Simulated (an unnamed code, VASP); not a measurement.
# Si3O: VASP beside the unnamed code

```
CELL_PARAMETERS angstrom
2.08320 1.20274 3.84668
-2.08320 1.20274 3.84668
0.00000 -2.40547 3.84668
ATOMIC_POSITIONS crystal
Si 0.09000 0.41000 0.75000
Si 0.75000 0.09000 0.41000
Si 0.41000 0.75000 0.09000
Si 0.91000 0.59000 0.25000
Si 0.25000 0.91000 0.59000
Si 0.59000 0.25000 0.91000
O 0.50000 0.50000 0.50000
O 0.00000 0.00000 0.00000
```

Alike in both runs: task relaxation of cell and atoms; functional PBE; k mesh 6 × 6 × 6; occupations gaussian, width 0.1 eV; no spin polarisation.

|  | VASP | unnamed code |
| --- | --- | --- |
| version | VASP 6.6.1 | unnamed code |
| potentials or method | VASP PAW PBE potentials, release 64 (Si, O), cutoff 600 eV | scalar-relativistic, plane waves, PAW |
| valence electrons in the cell | 36 | 36 |

```csv
,VASP,unnamed code,unnamed code less VASP
"gap on the k mesh at the Fermi level, each at its own relaxed structure (eV)",none,none,-
relaxed volume (Å³/atom),12.62,12.92,+0.302
relaxed cell length with the largest relative difference (Å),5.037,5.050,+0.0128
```

A gap of «none» marks a metal or a gap that the smearing closes.

Noted on VASP's run: the volume moved by over 15 %.

How long it took:

- unnamed code: 32 s of wall time on 2 threads of an Arm Neoverse V1, started by `dft run input.yaml --threads 2 --pin off --max-ram 7168MiB --backend cpu --events-out ev --progress --plain --runs-dir out`.

Each run was timed once on a host shared with other jobs, which can slow it. The unnamed code's time covers its whole relaxation, of 14 steps. The unnamed code was a development build. These times show the scale of the cost.
